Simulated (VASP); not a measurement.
# Sr (Fm-3m) in VASP: notebook

The runs below take Sr through relaxation of cell and atoms, single point, with PBEsol.

Program: VASP 6.6.1. These are calculated values, not measurements. Logs are shortened: lines on timing, memory, paths and dates and some standing lists are left out, and cuts for length are marked.

**1. The cell of the first run**

The structure is cubic, space group Fm-3m (No. 225). Conventional cell: a = 5.878 Å, b = 5.878 Å, c = 5.878 Å, α = 90.00°, β = 90.00°, γ = 90.00°. Sr (site symmetry m-3m) has 12 Sr at 4.16 Å within 5.5 Å.

**2. Relaxation of cell and atoms, PBEsol, target pressure 0.28 GPa, at which the enthalpy is minimised**

INCAR

```
PREC     = Accurate       # precision mode
ENCUT    = 600            # plane-wave cutoff, eV
EDIFF    = 1E-7           # SCF threshold, eV
ISMEAR   = -1             # smearing method
SIGMA    = 0.05           # smearing width, eV
LREAL    = F              # projectors in reciprocal space
LASPH    = T              # aspherical terms in the spheres
NELM     = 100            # most SCF steps
ALGO     = Normal         # electronic algorithm
ISIF     = 3              # what is computed and relaxed
LWAVE    = F              # write WAVECAR
LCHARG   = F              # write CHGCAR
GGA      = PS             # functional
IBRION   = 2              # ionic algorithm
NSW      = 60             # ionic steps
EDIFFG   = -0.005         # ionic threshold
PSTRESS  = 2.8000000000000003
```

KPOINTS

```
regular mesh
0
Gamma
  11 11 11
```

POSCAR

```
Sr
1.0
    0.0000000000      2.9389979303      2.9389979303
    2.9389979303      0.0000000000      2.9389979303
    2.9389979303      2.9389979303      0.0000000000
Sr
1
Direct
    0.0000000000      0.0000000000      0.0000000000
```

Potentials or basis: VASP PAW PBE potentials, release 64 (Sr_sv).

Command:

```
cat potpaw_PBE.64/Sr_sv/POTCAR > POTCAR
mpirun -np 1 vasp_std > vasp.out
```

OUTCAR:

```text
PREC = Accurate
   ENCUT = 600
   EDIFF = 1E-7
   ISMEAR = -1
   LREAL = F
   LASPH = T
   NELM = 100
   ISIF = 3
   GGA = PS
   IBRION = 2
   NSW = 60
   EDIFFG = -0.005
   PSTRESS = 2.8000000000000003

 ion  position               nearest neighbor table
   1  0.000  0.000  0.000-

  LATTYP: Found a face centered cubic cell.
 ALAT       =     5.8779958606

  Lattice vectors:

 A1 = (   0.0000000000,   2.9389979303,   2.9389979303)
 A2 = (   2.9389979303,   0.0000000000,   2.9389979303)
 A3 = (   2.9389979303,   2.9389979303,   0.0000000000)

Analysis of symmetry for initial positions (statically):
=====================================================================
 Subroutine PRICEL returns:
 Original cell was already a primitive cell.

 Routine SETGRP: Setting up the symmetry group for a
 face centered cubic supercell.

 Subroutine GETGRP returns: Found 48 space group operations
 (whereof 48 operations were pure point group operations)
 out of a pool of 48 trial point group operations.

The static configuration has the point symmetry O_h .

Analysis of symmetry for dynamics (positions and initial velocities):
=====================================================================
 Subroutine PRICEL returns:
 Original cell was already a primitive cell.

 Routine SETGRP: Setting up the symmetry group for a
 face centered cubic supercell.

 Subroutine GETGRP returns: Found 48 space group operations
 (whereof 48 operations were pure point group operations)
 out of a pool of 48 trial point group operations.

The dynamic configuration has the point symmetry O_h .

 Subroutine INISYM returns: Found 48 space group operations
 (whereof 48 operations are pure point group operations),
 and found     1 'primitive' translations

----------------------------------------------------------------------------------------

                                     Primitive cell

  volume of cell :      50.7724

  direct lattice vectors                    reciprocal lattice vectors
     0.000000000  2.938997930  2.938997930    -0.170126013  0.170126013  0.170126013
     2.938997930  0.000000000  2.938997930     0.170126013 -0.170126013  0.170126013
     2.938997930  2.938997930  0.000000000     0.170126013  0.170126013 -0.170126013

  length of vectors
     4.156370733  4.156370733  4.156370733     0.294666898  0.294666898  0.294666898

  position of ions in fractional coordinates (direct lattice)
     0.000000000  0.000000000  0.000000000

  ion indices of the primitive-cell ions
   primitive index   ion index
                 1           1

----------------------------------------------------------------------------------------

 KPOINTS: regular mesh

Automatic generation of k-mesh.
 Grid dimensions read from file:
 generate k-points for:   11   11   11

 Generating k-lattice:

  Cartesian coordinates                     Fractional coordinates (reciprocal lattice)
    -0.015466001  0.015466001  0.015466001     0.090909091  0.000000000  0.000000000
     0.015466001 -0.015466001  0.015466001     0.000000000  0.090909091  0.000000000
     0.015466001  0.015466001 -0.015466001     0.000000000  0.000000000  0.090909091

  Length of vectors
     0.026787900  0.026787900  0.026787900

  Shift w.r.t. Gamma in fractional coordinates (k-lattice)
     0.000000000  0.000000000  0.000000000

 Subroutine IBZKPT returns following result:
 ===========================================

 Found     56 irreducible k-points:

 Following reciprocal coordinates:
            Coordinates               Weight
  0.000000  0.000000  0.000000      1.000000
  0.090909  0.000000  0.000000      8.000000
  0.181818  0.000000  0.000000      8.000000
  0.272727  0.000000  0.000000      8.000000
  0.363636  0.000000  0.000000      8.000000
[... 47 lines left out ...]
   TEBEG  =    0.0;   TEEND  =   0.0 temperature during run
   PSTRESS=    2.8 pullay stress
   NELECT =      10.0000    total number of electrons
   NUPDOWN=      -1.0000    fix difference up-down
   EMIN   =  10.00;   EMAX   =-10.00  energy-range for DOS
   EFERMI =   0.00;   METHOD = LEGACY
   ISMEAR =    -1;   SIGMA  =   0.05  broadening in eV -4-tet -1-fermi 0-gaus
   EFERMI_NEDOS =   21; number of points for ismear=-14 and -15
   IALGO  =     38    algorithm
   IMIX   =      4    mixing-type and parameters
     AMIX     =   0.40;   BMIX     =  1.00
     AMIX_MAG =   1.60;   BMIX_MAG =  1.00
  volume/ion in A,a.u.               =      50.77       342.63
  Fermi-wavevector in a.u.,A,eV,Ry     =   0.952501  1.799966 12.344003  0.907259
  Thomas-Fermi vector in A             =   2.081070
   LORBIT       =      0    0 simple, 1 ext, 2 COOP (PROOUT), +10 PAW based schemes
   GGA     = PS    functional components
   LHFCALC =     F    Hartree Fock is set to
   AEXX    =    0.0000 exact exchange contribution
   IVDW    =     0    specifies the selected vdW correction
   LEPSILON=     F    determine dielectric tensor
   LRPA    =     F    only Hartree local field effects (RPA)
 conjugate gradient relaxation of ions
 non-spin polarized calculation
  energy-cutoff  :      600.00
  volume of cell :       50.77
 maximum number of plane-waves:      1715
 NGX is ok and might be reduce to    36

--------------------------------------- Ionic step        1  -------------------------------------------

 number of electron      10.0000000 magnetization

 Free energy of the ion-electron system (eV)
  ---------------------------------------------------
  ext. energy  EPLUGINS =         0.00000000
  ---------------------------------------------------
  free energy    TOTEN  =        -1.84471651 eV

  energy without entropy =       -1.83658724  energy(sigma->0) =       -1.84065188

------------------------ aborting loop because EDIFF is reached ----------------------------------------

  FORCE on cell =-STRESS in cart. coord.  units (eV):
  Direction    XX          YY          ZZ          XY          YZ          ZX
  --------------------------------------------------------------------------------------
  -------------------------------------------------------------------------------------
  Total        0.0944841      0.0944841      0.0944841     -0.0000000     -0.0000000     -0.0000000
  in kB        2.9815458      2.9815458      2.9815458     -0.0000000     -0.0000000     -0.0000000
  external PRESSURE =       0.1815458 kB  Pullay stress =       2.8000000 kB

 VOLUME and BASIS-vectors are now :
 -----------------------------------------------------------------------------
  energy-cutoff  :      600.00
  volume of cell :       50.77
      direct lattice vectors                 reciprocal lattice vectors
     0.000000000  2.938997930  2.938997930    -0.170126013  0.170126013  0.170126013
     2.938997930  0.000000000  2.938997930     0.170126013 -0.170126013  0.170126013
     2.938997930  2.938997930  0.000000000     0.170126013  0.170126013 -0.170126013

 POSITION                                       TOTAL-FORCE (eV/Angst)
 -----------------------------------------------------------------------------------
      0.00000      0.00000      0.00000         0.000000      0.000000     -0.000000
 -----------------------------------------------------------------------------------
    total drift:                               -0.000000      0.000000      0.000000

  FREE ENERGIE OF THE ION-ELECTRON SYSTEM (eV)
  ---------------------------------------------------
  free  energy   TOTEN  =        -1.8447165090 eV

  energy  without entropy=       -1.8365872447  energy(sigma->0) =       -1.84065188

  enthalpy is  TOTEN    =        -1.7559855276 eV   P V=        0.0887309815

--------------------------------------- Ionic step        2  -------------------------------------------

 number of electron      10.0000000 magnetization

 Free energy of the ion-electron system (eV)
  ---------------------------------------------------
  ext. energy  EPLUGINS =         0.00000000
  ---------------------------------------------------
  free energy    TOTEN  =        -1.84479357 eV

  energy without entropy =       -1.83663774  energy(sigma->0) =       -1.84071565

 E-fermi :   1.7878     XC(G=0):  -7.6807

 val. band max:        1.7805267131   @ k =  -0.2727   0.4545   0.1818
 cond. band min:       1.8551740183   @ k =  -0.3636   0.2727   0.0909
 fundamental gap:      0.0746473052
 Fermi energy:         1.7877770072

 k-point     1 :       0.0000    0.0000    0.0000
  band No.  band energies     occupation
      1     -34.6170      2.00000
      2     -16.5018      2.00000
      3     -16.5018      2.00000
      4     -16.5018      2.00000
      5      -2.0098      2.00000
      6       4.1837      0.00000
      7       4.1837      0.00000
      8       4.1837      0.00000
      9       5.7899      0.00000
[... 265 lines left out ...]
 k-point    24 :      -0.1818    0.1818    0.0000
  band No.  band energies     occupation
      1     -34.6034      2.00000
      2     -16.6476      2.00000
      3     -16.5627      2.00000
      4     -16.5197      2.00000
      5      -0.6067      2.00000
      6       2.9444      0.00000
      7       3.8000      0.00000
      8       4.8303      0.00000
      9       4.9475      0.00000

 [... further k-points ...]

------------------------ aborting loop because EDIFF is reached ----------------------------------------

  FORCE on cell =-STRESS in cart. coord.  units (eV):
  Direction    XX          YY          ZZ          XY          YZ          ZX
  --------------------------------------------------------------------------------------
  -------------------------------------------------------------------------------------
  Total        0.0909752      0.0909752      0.0909752      0.0000000      0.0000000      0.0000000
  in kB        2.8684285      2.8684285      2.8684285      0.0000000      0.0000000      0.0000000
  external PRESSURE =       0.0684285 kB  Pullay stress =       2.8000000 kB

 VOLUME and BASIS-vectors are now :
 -----------------------------------------------------------------------------
  energy-cutoff  :      600.00
  volume of cell :       50.81
      direct lattice vectors                 reciprocal lattice vectors
    -0.000000000  2.939813637  2.939813637    -0.170078808  0.170078808  0.170078808
     2.939813637  0.000000000  2.939813637     0.170078808 -0.170078808  0.170078808
     2.939813637  2.939813637 -0.000000000     0.170078808  0.170078808 -0.170078808

 POSITION                                       TOTAL-FORCE (eV/Angst)
 -----------------------------------------------------------------------------------
      2.93981      2.93981      5.87963         0.000000     -0.000000     -0.000000
 -----------------------------------------------------------------------------------
    total drift:                                0.000000     -0.000000      0.000000

  FREE ENERGIE OF THE ION-ELECTRON SYSTEM (eV)
  ---------------------------------------------------
  free  energy   TOTEN  =        -1.8447935663 eV

  energy  without entropy=       -1.8366377355  energy(sigma->0) =       -1.84071565

  enthalpy is  TOTEN    =        -1.7559886835 eV   P V=        0.0888048827

 reached required accuracy - stopping structural energy minimisation
```

It took 18 s on 1 thread of Intel Xeon 8481C, shared host; peak memory 0.22 GiB.

What came out:

```yaml
Free_energy: -1.8448 eV
Relaxed_volume: 50.81 Å³/atom
Relaxed_cell: a = 4.158 Å, b = 4.158 Å, c = 4.158 Å, α = 60.00°, β = 60.00°, γ = 60.00°
Space_group_after_relaxing_to_0.1_Å: Fm-3m (No. 225)
Energy_change_on_relaxing_the_run_minimises_the_enthalpy: -0.1 meV/atom
Ionic_steps: 2
Pressure_after_relaxing: 0.3 GPa
```

Final structure:
```
CELL_PARAMETERS angstrom
0.00000 2.93981 2.93981
2.93981 0.00000 2.93981
2.93981 2.93981 0.00000
ATOMIC_POSITIONS crystal
Sr 0.00000 0.00000 0.00000
```

Levels at points of the mesh, in eV from the Fermi level:
| k point | band 1 | band 2 | band 3 | band 4 | band 5 | band 6 | band 7 | band 8 | band 9 |
| --- | --- | --- | --- | --- | --- | --- | --- | --- | --- |
| (0.00, 0.00, 0.00) | -36.40 | -18.29 | -18.29 | -18.29 | -3.80 | 2.40 | 2.40 | 2.40 | 4.00 |

Caveat: the cell is relaxed towards a set pressure, so the run minimises the enthalpy, not the energy; the PAW data sets were made with another functional, which shifts forces and pressure a little.

**3. Single point, PBEsol**

INCAR

```
SYSTEM = Sr
PREC     = Accurate       ! precision mode
ENCUT    = 520            ! plane-wave cutoff, eV
EDIFF    = 1E-6           ! SCF threshold, eV
ISMEAR   = -1             ! smearing method
SIGMA    = 0.05           ! smearing width, eV
LREAL    = .False.        ! projectors in reciprocal space
LASPH    = .True.         ! aspherical terms in the spheres
NELM     = 100            ! most SCF steps
ALGO     = Normal         ! electronic algorithm
ISIF     = 2              ! what is computed and relaxed
LWAVE    = .False.        ! write WAVECAR
LCHARG   = .False.        ! write CHGCAR
GGA      = PS             ! functional
NBANDS   = 11             ! bands
```

KPOINTS

```
Automatic mesh
0
Gamma
  11 11 11
  0 0 0
```

POSCAR is that of step 2.

Potentials or basis: VASP PAW PBE potentials, release 64 (Sr_sv).

Command:

```
cat potpaw_PBE.64/Sr_sv/POTCAR > POTCAR
mpirun -np 1 vasp_std > vasp.out
```

Run time: 28 s. Hardware: 1 thread of Oxide Virtual Turin-like, shared host; peak memory 0.15 GiB.

The run converged. Its results:

```yaml
Free_energy: -1.8448 eV
Pressure: 0.3 GPa
```

Levels at points of the mesh, in eV from the Fermi level:
| k point | band 2 | band 3 | band 4 | band 5 | band 6 | band 7 | band 8 | band 9 |
| --- | --- | --- | --- | --- | --- | --- | --- | --- |
| (0.00, 0.00, 0.00) | -18.29 | -18.29 | -18.29 | -3.80 | 2.40 | 2.40 | 2.40 | 4.00 |

Caveat: the PAW data sets were made with another functional, which shifts forces and pressure a little.
